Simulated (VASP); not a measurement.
# B6As (R-3m) in VASP: relaxation of shape and atoms at fixed volume with r2SCAN

Aim: the relaxation of shape and atoms at fixed volume of B6As with r2SCAN.

Program: VASP 6.6.1. These are calculated values, not measurements. Logs are shortened: lines on timing, memory, paths and dates and some standing lists are left out, and cuts for length are marked.

## 1. The cell of the first run

Symmetry: R-3m, No. 166, trigonal system. The conventional cell has a = 5.955 Å, b = 5.955 Å, c = 11.478 Å, α = 90.00°, β = 90.00°, γ = 120.00°. Within 2.3 Å of B (site symmetry m) lie 6 B at 1.70 to 1.84 Å. Within 2.2 Å of B (site symmetry m) lie 5 B at 1.68 to 1.76 Å and 1 As at 1.93 Å. Within 2.6 Å of As (site symmetry 3m) lie 3 B at 1.93 Å and 1 As at 2.32 Å.

## 2. Relaxation of shape and atoms at fixed volume, r2SCAN (8.39 Å³/atom)

The input, POSCAR:

```
B6As
1.0
    2.9776821210      1.7191655741      3.8258677188
   -2.9776821210      1.7191655741      3.8258677188
    0.0000000000     -3.4383311482      3.8258677188
B As
12 2
Direct
    0.0165447422      0.0165447422      0.3252663953
    0.0165447422      0.3252663953      0.0165447422
    0.8212373061      0.2734801259      0.8212373061
    0.8212373061      0.8212373061      0.2734801259
    0.2734801259      0.8212373061      0.8212373061
    0.7265198741      0.1787626939      0.1787626939
    0.1787626939      0.7265198741      0.1787626939
    0.1787626939      0.1787626939      0.7265198741
    0.9834552578      0.6747336047      0.9834552578
    0.9834552578      0.9834552578      0.6747336047
    0.6747336047      0.9834552578      0.9834552578
    0.3252663953      0.0165447422      0.0165447422
    0.6008622162      0.6008622162      0.6008622162
    0.3991377838      0.3991377838      0.3991377838
```

The input, INCAR.step1:

```
ALGO = Normal
EDIFF = 1E-4
ENCUT = 600
GGA = PE
ISMEAR = 0
LASPH = True
LCHARG = False
LREAL = False
LWAVE = True
NELM = 100
PREC = Accurate
SIGMA = 0.02
```

The input, INCAR.step2:

```
ALGO = Normal
EDIFF = 1E-6
EDIFFG = -0.01
ENCUT = 600
IBRION = 2
ISIF = 4
ISMEAR = 0
ISTART = 1
LASPH = True
LCHARG = False
LMIXTAU = True
LREAL = False
LWAVE = False
METAGGA = R2SCAN
NELM = 100
NSW = 50
PREC = Accurate
SIGMA = 0.02
```

The input, KPOINTS:

```
k-points
0
Gamma
  6 6 6
```

Potentials or basis: VASP PAW PBE potentials, release 64 (B, As).

Started as:

```
$ cat potpaw_PBE.64/B/POTCAR potpaw_PBE.64/As/POTCAR > POTCAR
$ cp INCAR.step1 INCAR
$ mpirun -np 1 vasp_std > vasp.out
$ cp INCAR.step2 INCAR
$ mpirun -np 1 vasp_std > vasp.out
```

OUTCAR:

```text
EDIFF = 1E-6
   EDIFFG = -0.01
   ENCUT = 600
   IBRION = 2
   ISIF = 4
   ISMEAR = 0
   ISTART = 1
   LASPH = True
   LREAL = False
   METAGGA = R2SCAN
   NELM = 100
   NSW = 50
   PREC = Accurate

 ion  position               nearest neighbor table
   1  0.017  0.017  0.325-  10 1.70   7 1.73   6 1.73   4 1.76   2 1.84  12 1.84
   2  0.017  0.325  0.017-   9 1.70   6 1.73   8 1.73   3 1.76   1 1.84  12 1.84
   3  0.821  0.273  0.821-   6 1.68   8 1.68  11 1.73  10 1.73   2 1.76  13 1.93
   4  0.821  0.821  0.273-   6 1.68   7 1.68   9 1.73  11 1.73   1 1.76  13 1.93
   5  0.273  0.821  0.821-   7 1.68   8 1.68   9 1.73  10 1.73  12 1.76  13 1.93
   6  0.727  0.179  0.179-   3 1.68   4 1.68   2 1.73   1 1.73  11 1.76  14 1.93
   7  0.179  0.727  0.179-   5 1.68   4 1.68  12 1.73   1 1.73   9 1.76  14 1.93
   8  0.179  0.179  0.727-   3 1.68   5 1.68   2 1.73  12 1.73  10 1.76  14 1.93
   9  0.983  0.675  0.983-   2 1.70   5 1.73   4 1.73   7 1.76  10 1.84  11 1.84
  10  0.983  0.983  0.675-   1 1.70   3 1.73   5 1.73   8 1.76   9 1.84  11 1.84
  11  0.675  0.983  0.983-  12 1.70   3 1.73   4 1.73   6 1.76  10 1.84   9 1.84
  12  0.325  0.017  0.017-  11 1.70   7 1.73   8 1.73   5 1.76   1 1.84   2 1.84
  13  0.601  0.601  0.601-   4 1.93   3 1.93   5 1.93  14 2.32
  14  0.399  0.399  0.399-   8 1.93   7 1.93   6 1.93  13 2.32

  LATTYP: Found a trigonal (rhomboedric) cell.
 ALAT       =     5.1438686693
 COS(alpha) =     0.3297961497

  Lattice vectors:

 A1 = (   2.9776821210,   1.7191655741,   3.8258677188)
 A2 = (  -2.9776821210,   1.7191655741,   3.8258677188)
 A3 = (   0.0000000000,  -3.4383311482,   3.8258677188)

Analysis of symmetry for initial positions (statically):
=====================================================================
 Subroutine PRICEL returns:
 Original cell was already a primitive cell.

 Routine SETGRP: Setting up the symmetry group for a
 trigonal (rhombohedral) supercell.

 Subroutine GETGRP returns: Found 12 space group operations
 (whereof 12 operations were pure point group operations)
 out of a pool of 12 trial point group operations.

The static configuration has the point symmetry D_3d.

Analysis of symmetry for dynamics (positions and initial velocities):
=====================================================================
 Subroutine PRICEL returns:
 Original cell was already a primitive cell.

 Routine SETGRP: Setting up the symmetry group for a
 trigonal (rhombohedral) supercell.

 Subroutine GETGRP returns: Found 12 space group operations
 (whereof 12 operations were pure point group operations)
 out of a pool of 12 trial point group operations.

The dynamic configuration has the point symmetry D_3d.

 Subroutine INISYM returns: Found 12 space group operations
 (whereof 12 operations are pure point group operations),
 and found     1 'primitive' translations

----------------------------------------------------------------------------------------

                                     Primitive cell

  volume of cell :     117.5107

  direct lattice vectors                    reciprocal lattice vectors
     2.977682121  1.719165574  3.825867719     0.167915842  0.096946256  0.087126205
    -2.977682121  1.719165574  3.825867719    -0.167915842  0.096946256  0.087126205
     0.000000000 -3.438331148  3.825867719     0.000000000 -0.193892513  0.087126205

  length of vectors
     5.143868669  5.143868669  5.143868669     0.212568300  0.212568300  0.212568300

  position of ions in fractional coordinates (direct lattice)
     0.016544742  0.016544742  0.325266395
     0.016544742  0.325266395  0.016544742
     0.821237306  0.273480126  0.821237306
     0.821237306  0.821237306  0.273480126
     0.273480126  0.821237306  0.821237306
     0.726519874  0.178762694  0.178762694
     0.178762694  0.726519874  0.178762694
     0.178762694  0.178762694  0.726519874
     0.983455258  0.674733605  0.983455258
     0.983455258  0.983455258  0.674733605
     0.674733605  0.983455258  0.983455258
     0.325266395  0.016544742  0.016544742
     0.600862216  0.600862216  0.600862216
     0.399137784  0.399137784  0.399137784

  ion indices of the primitive-cell ions
   primitive index   ion index
                 1           1
                 2           2
                 3           3
                 4           4
                 5           5
                 6           6
                 7           7
                 8           8
                 9           9
                10          10
                11          11
                12          12
                13          13
                14          14

----------------------------------------------------------------------------------------

 KPOINTS: k-points

Automatic generation of k-mesh.
 Grid dimensions read from file:
 generate k-points for:    6    6    6

 Generating k-lattice:

  Cartesian coordinates                     Fractional coordinates (reciprocal lattice)
     0.027985974  0.016157709  0.014521034     0.166666667 -0.000000000  0.000000000
    -0.027985974  0.016157709  0.014521034    -0.000000000  0.166666667  0.000000000
     0.000000000 -0.032315419  0.014521034     0.000000000  0.000000000  0.166666667

  Length of vectors
     0.035428050  0.035428050  0.035428050

  Shift w.r.t. Gamma in fractional coordinates (k-lattice)
     0.000000000  0.000000000  0.000000000

 Subroutine IBZKPT returns following result:
 ===========================================

 Found     32 irreducible k-points:

 Following reciprocal coordinates:
            Coordinates               Weight
  0.000000  0.000000  0.000000      1.000000
  0.166667  0.000000  0.000000      6.000000
  0.333333  0.000000  0.000000      6.000000
  0.500000  0.000000 -0.000000      3.000000
  0.166667  0.166667  0.000000      6.000000
  0.333333  0.166667 -0.000000     12.000000
[... 16 lines left out ...]
  0.500000  0.500000  0.166667      6.000000
 -0.333333  0.500000  0.166667     12.000000
 [... further k-points ...]
   k-points           NKPTS =     32   k-points in BZ     NKDIM =     32   number of bands    NBANDS=     31
   number of dos      NEDOS =    301   number of ions     NIONS =     14
   total plane-waves  NPLWV =  74088
   dimension x,y,z NGX =    42 NGY =   42 NGZ =   42
   dimension x,y,z NGXF=    84 NGYF=   84 NGZF=   84
   ions per type =              12   2
   NGX,Y,Z   is equivalent  to a cutoff of  13.57, 13.57, 13.57 a.u.
   NGXF,Y,Z  is equivalent  to a cutoff of  27.15, 27.15, 27.15 a.u.
 SYSTEM =  unknown system
   PREC   = accura    normal or accurate (medium, high low for compatibility)
   ISTART =      1    job   : 0-new  1-cont  2-samecut
   ICHARG =      0    charge: 1-file 2-atom 10-const
   ISPIN  =      1    spin polarized calculation?
   LNONCOLLINEAR =      F non collinear calculations
   LSORBIT =      F    spin-orbit coupling
   LASPH  =      T    aspherical Exc in radial PAW
   ENCUT  =  600.0 eV  44.10 Ry    6.64 a.u.  10.27 10.27 10.27*2*pi/ulx,y,z
   NELM   =    100;   NELMIN=  2; NELMDL=  0     # of ELM steps
   EDIFF  = 0.1E-05   stopping-criterion for ELM
   LREAL  =      F    real-space projection
   EDIFFG = -.1E-01   stopping-criterion for IOM
   NSW    =     50    number of steps for IOM
   IBRION =      2    ionic relax: 0-MD 1-quasi-New 2-CG
   NFREE  =      1    steps in history (QN), initial steepest desc. (CG)
   ISIF   =      4    stress and relaxation
   ISYM   =      2    0-nonsym 1-usesym 2-fastsym
   POTIM  = 0.5000    time-step for ionic-motion
   TEBEG  =    0.0;   TEEND  =   0.0 temperature during run
   PSTRESS=    0.0 pullay stress
   NELECT =      46.0000    total number of electrons
   NUPDOWN=      -1.0000    fix difference up-down
   EMIN   =  10.00;   EMAX   =-10.00  energy-range for DOS
   EFERMI =   0.00;   METHOD = LEGACY
   ISMEAR =     0;   SIGMA  =   0.02  broadening in eV -4-tet -1-fermi 0-gaus
   EFERMI_NEDOS =   21; number of points for ismear=-14 and -15
   IALGO  =     38    algorithm
   IMIX   =      4    mixing-type and parameters
     AMIX     =   0.40;   BMIX     =  1.00
     AMIX_MAG =   1.60;   BMIX_MAG =  1.00
  volume/ion in A,a.u.               =       8.39        56.64
  Fermi-wavevector in a.u.,A,eV,Ry     =   1.197572  2.263083 19.513191  1.434179
  Thomas-Fermi vector in A             =   2.333484
   LORBIT       =      0    0 simple, 1 ext, 2 COOP (PROOUT), +10 PAW based schemes
   METAGGA = R2SCAN    functional components
   LHFCALC =     F    Hartree Fock is set to
   AEXX    =    0.0000 exact exchange contribution
   IVDW    =     0    specifies the selected vdW correction
   LEPSILON=     F    determine dielectric tensor
   LRPA    =     F    only Hartree local field effects (RPA)
 conjugate gradient relaxation of ions
 non-spin polarized calculation
 Gauss-broadening in eV      SIGMA  =   0.02
  energy-cutoff  :      600.00
  volume of cell :      117.51
 maximum number of plane-waves:      3940
 NGX is ok and might be reduce to    42

--------------------------------------- Ionic step        1  -------------------------------------------

 number of electron      45.9999999 magnetization

 Free energy of the ion-electron system (eV)
  ---------------------------------------------------
  ext. energy  EPLUGINS =         0.00000000
  ---------------------------------------------------
  free energy    TOTEN  =      -119.72878633 eV

  energy without entropy =     -119.72878633  energy(sigma->0) =     -119.72878633

------------------------ aborting loop because EDIFF is reached ----------------------------------------

  FORCE on cell =-STRESS in cart. coord.  units (eV):
  Direction    XX          YY          ZZ          XY          YZ          ZX
  --------------------------------------------------------------------------------------
  -------------------------------------------------------------------------------------
  Total       16.5537812     16.5537812     15.7892177      0.0000000      0.0000000      0.0000000
  in kB      225.6994768    225.6994768    215.2751769      0.0000000      0.0000000      0.0000000
  external PRESSURE =     222.2247101 kB  Pullay stress =       0.0000000 kB
[... 273 lines left out ...]
  energy  without entropy=     -119.7347620368  energy(sigma->0) =     -119.73476204

--------------------------------------- Ionic step        7  -------------------------------------------

 number of electron      45.9999999 magnetization

 Free energy of the ion-electron system (eV)
  ---------------------------------------------------
  ext. energy  EPLUGINS =         0.00000000
  ---------------------------------------------------
  free energy    TOTEN  =      -119.73481647 eV

  energy without entropy =     -119.73481647  energy(sigma->0) =     -119.73481647

 E-fermi :   5.3918     XC(G=0): -12.0960

 val. band max:        5.2629900985   @ k =   0.0000   0.0000   0.0000
 cond. band min:       8.2033657600   @ k =   0.5000   0.0000  -0.0000
 fundamental gap:      2.9403756616
 Fermi energy:         5.3918496482

 k-point     1 :       0.0000    0.0000    0.0000
  band No.  band energies     occupation
      1     -11.0048      2.00000
      2      -7.5257      2.00000
      3      -5.7882      2.00000
      4      -5.7882      2.00000
      5      -5.5470      2.00000
      6      -4.3500      2.00000
[... 805 lines left out ...]
     30      12.2808      0.00000
     31      12.8107      0.00000

 [... further k-points ...]

------------------------ aborting loop because EDIFF is reached ----------------------------------------

  FORCE on cell =-STRESS in cart. coord.  units (eV):
  Direction    XX          YY          ZZ          XY          YZ          ZX
  --------------------------------------------------------------------------------------
  -------------------------------------------------------------------------------------
  Total       15.9748122     15.9748122     15.9305297      0.0000000     -0.0000000      0.0000000
  in kB      217.8056307    217.8056307    217.2018703      0.0000000     -0.0000000      0.0000000
  external PRESSURE =     217.6043772 kB  Pullay stress =       0.0000000 kB
[... 29 lines left out ...]
  FREE ENERGIE OF THE ION-ELECTRON SYSTEM (eV)
  ---------------------------------------------------
  free  energy   TOTEN  =      -119.7348164712 eV

  energy  without entropy=     -119.7348164712  energy(sigma->0) =     -119.73481647

 reached required accuracy - stopping structural energy minimisation
```

It took 60 min on 1 thread of Oxide Virtual Turin-like, shared host; peak memory 0.32 GiB.

What came out:

```
Free energy                  : -119.7348 eV
Energy gained by relaxing    : 0.4 meV/atom
Ionic steps                  : 7
Pressure after relaxing      : 21.8 GPa
Largest force after relaxing : 0.007 eV/Å
Band gap on the k mesh       : 2.94 eV (least direct gap 2.99 eV)
```

Forces on the atoms (eV/Å):
```
B    0.000 -0.005 -0.002
B   -0.005  0.003 -0.002
B    0.002 -0.001 -0.006
B    0.000  0.002 -0.006
B   -0.002 -0.001 -0.006
B    0.002  0.001  0.006
B   -0.002  0.001  0.006
B    0.000 -0.002  0.006
B    0.005 -0.003  0.002
B    0.000  0.005  0.002
B   -0.005 -0.003  0.002
B    0.005  0.003 -0.002
As   0.000  0.000 -0.003
As   0.000  0.000  0.003
```

Step by step:
| step | energy change (eV) | largest force (eV/Å) | pressure (GPa) | volume (Å³) |
| --- | --- | --- | --- | --- |
| 1 | 0.0000 | 0.1729 | 22.22 | 117.51 |
| 2 | -0.0006 | 0.2271 | 21.63 | 117.51 |
| 3 | -0.0041 | 0.0615 | 21.91 | 117.51 |
| 4 | -0.0057 | 0.0441 | 21.81 | 117.51 |
| 5 | -0.0058 | 0.0540 | 21.77 | 117.51 |
| 6 | -0.0060 | 0.0337 | 21.75 | 117.51 |
| 7 | -0.0060 | 0.0067 | 21.76 | 117.51 |

Final structure:
```
B As
1.0
     2.98243    1.72191    3.81370
    -2.98243    1.72191    3.81370
     0.00000   -3.44381    3.81370
B As
12 2
Cartesian
  0.0000 -1.0599 1.3748
  -0.9179 0.5300 1.3748
  1.6327 -0.9427 7.3064
  0.0000 1.8853 7.3064
  -1.6327 -0.9427 7.3064
  1.6327 0.9427 4.1348
  -1.6327 0.9427 4.1348
  0.0000 -1.8853 4.1348
  0.9179 -0.5300 10.0663
  0.0000 1.0599 10.0663
  -0.9179 -0.5300 10.0663
  0.9179 0.5300 1.3748
  0.0000 0.0000 6.8798
  0.0000 0.0000 4.5613
```

Caveat: the PAW data sets were made with another functional, which shifts forces and pressure a little. A k mesh can miss the band edges.
